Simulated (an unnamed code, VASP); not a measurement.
**BCl2: VASP beside the unnamed code**

```
B Cl
1.0
    15.00000    0.00000    0.00000
     0.00000   15.50000    0.00000
     0.00000    0.00000   16.00000
B Cl
1 2
Cartesian
  7.4928 7.7416 7.4737
  9.0398 7.7712 8.2420
  5.9673 7.7372 8.2843
```

Alike in both runs: functional PBE; dispersion D3(BJ); k mesh 1 × 1 × 1; occupations gaussian, width 0.005 eV; collinear spin.

The unnamed code relaxed the structure, and its values are those at the end. VASP's run is a single point on that final structure, the one shown.

|  | VASP | unnamed code |
| --- | --- | --- |
| version | VASP 6.6.1 | unnamed code |
| potentials or method | VASP PAW PBE potentials, release 64 (B, Cl) | scalar-relativistic, plane waves, PAW |
| plane-wave cutoff (eV) | 520 | 420 |
| valence electrons in the cell | 17 | 17 |

|  | VASP | unnamed code | unnamed code less VASP |
| --- | --- | --- | --- |
| gap on the k mesh at the Fermi level (eV) | 2.17 | 2.13 | -0.037 |
| rms of the force components (eV/Å) | 0.042 | 0.001 | -0.0400 |
| net moment per atom (μB) | 0.33 | 0.33 | 0.000 |
| size of the moment on the site where the two differ most (μB) | 0.40 | 0.28 | -0.118 |

Site moments also hang on the region over which each program counts them.
